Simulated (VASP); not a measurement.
Write the native input for VASP 6.6.1 that does the following.

```
Task                   : single point
Functional             : PBEsol
Dispersion             : D4
Potentials or basis    : VASP PAW PBE potentials, release 64 (Mn_pv, S)
Cutoff                 : 520 eV
k mesh                 : 9 × 9 × 9
Occupations            : fermi-dirac, width 0.05 eV
Spin                   : collinear spin, ferromagnetic start
Starting moments       : [4.0, 0.0] μB
Dipole correction      : no
Further INCAR settings : ALGO = Normal; EDIFF = 1e-06; NBANDS = 20
```

The structure of MnS lies in POSCAR:

```
MnS
1.0
    0.0000000000      2.4356731530      2.4356731530
    2.4356731530      0.0000000000      2.4356731530
    2.4356731530      2.4356731530      0.0000000000
Mn S
1 1
Direct
    0.0000000000      0.0000000000      0.0000000000
    0.5000000000      0.5000000000      0.5000000000
```

One way to write it, as run:

INCAR

```
ALGO = Normal
EDIFF = 1E-6
ENCUT = 520
GGA = PS
ISIF = 2
ISMEAR = -1
ISPIN = 2
IVDW = 13
LASPH = T
LCHARG = F
LMAXMIX = 4
LORBIT = 11
LREAL = F
LWAVE = F
MAGMOM = 4 0
NBANDS = 20
NELM = 150
PREC = Accurate
SIGMA = 0.05
```

KPOINTS

```
k-points
0
Gamma
  9 9 9
```

Potentials or basis: VASP PAW PBE potentials, release 64 (Mn_pv, S).

Run with:

```sh
$ cat potpaw_PBE.64/Mn_pv/POTCAR potpaw_PBE.64/S/POTCAR > POTCAR
$ mpirun -np 1 vasp_std > vasp.out
```

Results of the run:

```json
{
  "Pressure": "0.2 GPa",
  "Net moment": "3.94 μB per cell",
  "Site moments": "Mn +3.65; S +0.05 μB",
  "Valence electrons inside the program's atomic spheres": "Mn 11.56; S 3.73",
  "Dispersion energy per atom": "-0.277 eV"
}
```

Caveat: the PAW data sets were made with another functional, which shifts forces and pressure a little; a cell with one magnetic atom can't hold antiferromagnetic order, which such compounds often take.

Run time: 22 s on 1 thread of AMD EPYC 9R45 96-Core Processor (Zen 5), on a shared host, peak memory 0.16 GiB.
